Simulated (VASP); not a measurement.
Crystal: HfB2W3.

```
CELL_PARAMETERS angstrom
5.49601 0.00000 0.00000
-2.74801 4.75968 0.00000
0.00000 0.00000 3.14837
ATOMIC_POSITIONS crystal
Hf 0.00000 0.00000 0.00000
B 0.33333 0.66667 0.00000
B 0.66667 0.33333 0.00000
W 0.50000 0.00000 0.50000
W 0.50000 0.50000 0.50000
W 0.00000 0.50000 0.50000
```

The cell was generated, and may not be a known phase.

* Program: VASP 6.6.1
* Task: relaxation of cell and atoms
* Functional: PBE
* Potentials or basis: VASP PAW PBE potentials, release 64 (Hf_pv, B, W_sv)
* Cutoff: 600 eV
* k mesh: 6 × 6 × 6
* Occupations: gaussian, width 0.1 eV
* Spin: no spin polarisation

At the start: pressure 9.1 GPa; volume 13.73 Å³/atom.

Problem. Where does the relaxation end?

Solution. Over 8 steps the energy falls by 45.8 meV/atom and the volume is 14.19 Å³/atom (+3.4 %); space group P6/mmm (No. 191, to 0.1 Å) before and after.

Step by step:
```
step  energy change (eV)  largest force (eV/Å)  pressure (GPa)  volume (Å³)
   1              0.0000                0.0000            9.11        82.36
   2              0.2259                0.0000          -16.70        91.99
   3             -0.1012                0.0000           -1.50        85.68
   4             -0.1996                0.0000           -2.03        85.78
   5             -0.2687                0.0000           -2.13        85.83
   6             -0.2700                0.0000           -2.11        85.83
   7             -0.2409                0.0000            5.90        83.26
   8             -0.2747                0.0000           -0.01        85.12
```

Final structure:
```
CELL_PARAMETERS angstrom
5.39431 0.00000 0.00000
-2.69715 4.67161 0.00000
0.00000 0.00000 3.37775
ATOMIC_POSITIONS crystal
Hf 0.00000 0.00000 0.00000
B 0.33333 0.66667 0.00000
B 0.66667 0.33333 0.00000
W 0.50000 0.00000 0.50000
W 0.50000 0.50000 0.50000
W 0.00000 0.50000 0.50000
```

A run of the PBE cell relaxation behind this (6 atoms in its input) needed 18 min (wall time) on one MPI rank of Intel Xeon Platinum 8488C (Sapphire Rapids). Command: `mpirun -np 1 vasp_std > vasp.out`. The host was shared, so the time is rough.
